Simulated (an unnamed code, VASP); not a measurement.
## One calculation of Ag, two programs

The input INCAR:

```
SYSTEM = Ag
ALGO     = Normal         ! electronic algorithm
EDIFF    = 1E-6           ! SCF threshold, eV
ENCUT    = 520            ! plane-wave cutoff, eV
GGA      = PE             ! functional
ISIF     = 2              ! what is computed and relaxed
ISMEAR   = 0              ! smearing method
LASPH    = .True.         ! aspherical terms in the spheres
LCHARG   = .False.        ! write CHGCAR
LREAL    = .False.        ! projectors in reciprocal space
LWAVE    = .False.        ! write WAVECAR
NBANDS   = 12             ! bands
NELM     = 100            ! most SCF steps
PREC     = Accurate       ! precision mode
SIGMA    = 0.15           ! smearing width, eV
```

KPOINTS

```
k-points
0
Gamma
  20 20 20
  0 0 0
```

POSCAR

```
Ag
1.0
    0.0000000000      2.1043930000      2.1043930000
    2.1043930000      0.0000000000      2.1043930000
    2.1043930000      2.1043930000      0.0000000000
Ag
1
Direct
    0.0000000000      0.0000000000      0.0000000000
```

Input for the unnamed code:

```yaml
crystal:
  lattice:
    - [0.0, 2.104393, 2.104393]
    - [2.104393, 0.0, 2.104393]
    - [2.104393, 2.104393, 0.0]
  atoms:
    - { symbol: Ag, position: [0.0, 0.0, 0.0] }
basis:
  ecutwfc: 420
kpoints:
  mp_grid: { grid: [20, 20, 20] }
hamiltonian:
  xc: pbe
scf:
  occupations: { method: gaussian, width: 0.15 }
output:
  forces: true
  stress: true
  eigenvalues: true
```

Change from the starting cell: strain +0.030 along x and y, +0.030 along z, atoms carried along.

Alike in both runs: task single point; functional PBE; k mesh 20 × 20 × 20; occupations gaussian, width 0.15 eV; no spin polarisation.

|  | VASP | unnamed code |
| --- | --- | --- |
| version | VASP 6.6.1 | unnamed code |
| potentials or method | VASP PAW PBE potentials, release 64 (Ag) | scalar-relativistic, plane waves, PAW |
| plane-wave cutoff (eV) | 520 | 420 |
| valence electrons in the cell | 11 | 19 |

|  | VASP | unnamed code | unnamed code less VASP |
| --- | --- | --- | --- |
| gap on the k mesh at the Fermi level (eV) | none | none | - |
| pressure (GPa) | -3.6 | -3.6 | +0.07 |

A gap of «none» marks a metal or a gap that the smearing closes. VASP's potentials hold 11 valence electrons a cell and the unnamed code's 19, so a difference there can come from the potentials and not from the codes.

Cost of the runs:

|  | unnamed code | VASP |
| --- | --- | --- |
| wall time | 3.2 s | not given |
| run on | 1 thread | 1 core |
| processor | Intel Xeon Platinum 8259CL (Skylake/Cascade Lake) | Intel Xeon Platinum 8488C (Sapphire Rapids) |
| launch command | `dft run input.yaml --threads 1 --pin off --max-ram 2560MiB --backend cpu --events-out ev --progress --plain --runs-dir out` | `mpirun -np 1 vasp_std > vasp.out` |

Each run was timed once on a shared host, so it is rough. A run may also have computed things that aren't shown. The unnamed code was a development build. These times show the scale of the cost.
